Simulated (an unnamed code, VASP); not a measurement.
**NiO in VASP and in the unnamed code**

```
Ni O
1.0
    -2.12286   -2.12286    4.24914
    -4.24914   -2.12286    2.12286
    -2.12286   -4.24914    2.12286
Ni O
2 2
Cartesian
  0.0000 0.0000 0.0000
  -4.2474 -4.2474 4.2474
  2.1254 2.1254 2.1271
  -2.1220 -2.1220 6.3746
```

Alike in both runs: task single point; functional PBE; k mesh 10 × 10 × 10; occupations fermi-dirac, width 0.05 eV; collinear spin; Hubbard terms Ni d U = 6.2 eV.

|  | VASP | unnamed code |
| --- | --- | --- |
| version | VASP 6.6.1 | unnamed code |
| potentials or method | VASP PAW PBE potentials, release 64 (Ni, O) | scalar-relativistic, plane waves, PAW |
| plane-wave cutoff (eV) | 520 | 420 |
| valence electrons in the cell | 32 | 48 |

|  | VASP | unnamed code | unnamed code less VASP |
| --- | --- | --- | --- |
| gap on the k mesh at the Fermi level (eV) | 3.04 | 2.77 | -0.269 |
| least direct gap on the mesh (eV) | 3.70 | 3.53 | -0.169 |
| pressure (GPa) | -8.0 | 0.0 | +7.96 |
| net moment per atom (μB) | 0.00 | 0.00 | 0.000 |
| size of the moment on the site where the two differ most (μB) | 1.76 | 1.69 | -0.074 |

Site moments also hang on the region over which each program counts them. The programs project onto different local orbitals, so the same U acts differently, and such runs can settle in different states. VASP's potentials hold 32 valence electrons a cell and the unnamed code's 48, so a difference there can come from the potentials and not from the codes. The unnamed code's warnings: stability check not made.

Time and hardware:

|  | VASP | unnamed code |
| --- | --- | --- |
| wall time | not given | 9.7 min |
| run on | 1 core | 4 threads |
| processor | AMD EPYC 9R45 (Zen 5) | Arm Neoverse V1 |
| launch command | `mpirun -np 1 vasp_std > vasp.out` | `dft run input.yaml --threads 4 --pin off --max-ram 10240MiB --backend cpu --events-out ev --progress --plain --runs-dir out` |

Each run was timed once on a host shared with other jobs, which can slow it. A time includes anything else that the run computed. The unnamed code was a development build.
